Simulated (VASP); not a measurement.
A run of VASP 6.6.1 is set up as follows.

INCAR

```
SYSTEM = Al2O3
PREC     = Accurate       ! precision mode
ENCUT    = 520            ! plane-wave cutoff, eV
EDIFF    = 1E-8           ! SCF threshold, eV
ISMEAR   = -1             ! smearing method
SIGMA    = 0.02           ! smearing width, eV
LREAL    = .False.        ! projectors in reciprocal space
LASPH    = .True.         ! aspherical terms in the spheres
NELM     = 80             ! most SCF steps
ALGO     = Normal         ! electronic algorithm
ISIF     = 2              ! what is computed and relaxed
LWAVE    = .False.        ! write WAVECAR
LCHARG   = .False.        ! write CHGCAR
LEFG     = .True.       
NBANDS   = 35             ! bands
```

KPOINTS

```
Automatic mesh
0
Gamma
  8 8 8
  0 0 0
```

POSCAR

```
Al2O3
1.0
    2.3802500000      1.3742379782      4.3318666667
   -2.3802500000      1.3742379782      4.3318666667
    0.0000000000     -2.7484759565      4.3318666667
Al O
4 6
Direct
    0.3520823947      0.3520823947      0.3520823947
    0.1479176053      0.1479176053      0.1479176053
    0.6479176053      0.6479176053      0.6479176053
    0.8520823947      0.8520823947      0.8520823947
    0.5564629983      0.9435370017      0.2500000000
    0.2500000000      0.5564629983      0.9435370017
    0.9435370017      0.2500000000      0.5564629983
    0.4435370017      0.0564629983      0.7500000000
    0.7500000000      0.4435370017      0.0564629983
    0.0564629983      0.7500000000      0.4435370017
```

Potentials or basis: VASP PAW LDA potentials, release 64 (Al, O).

Launch:

```console
$ cat potpaw_LDA.64/Al/POTCAR potpaw_LDA.64/O/POTCAR > POTCAR
$ mpirun -np 1 vasp_std > vasp.out
```

(1) What does it give for the pressure?

(2) What does it give for the largest force?

(3) What does it give for the band gap on the k mesh?

## Answers

(1) -4.5 GPa.

(2) 0.098 eV/Å.

(3) 6.17 eV.

Caveat: the cell stands under tension; without QUAD_EFG the Cq values of the log hold for a quadrupole moment of 1 mb, not for the nuclei.

The VASP run behind this (10 atoms in its input) took 4.1 min of wall time on one MPI rank of Intel Xeon Platinum 8375C (Ice Lake). The host was shared with other jobs, which can slow a run.
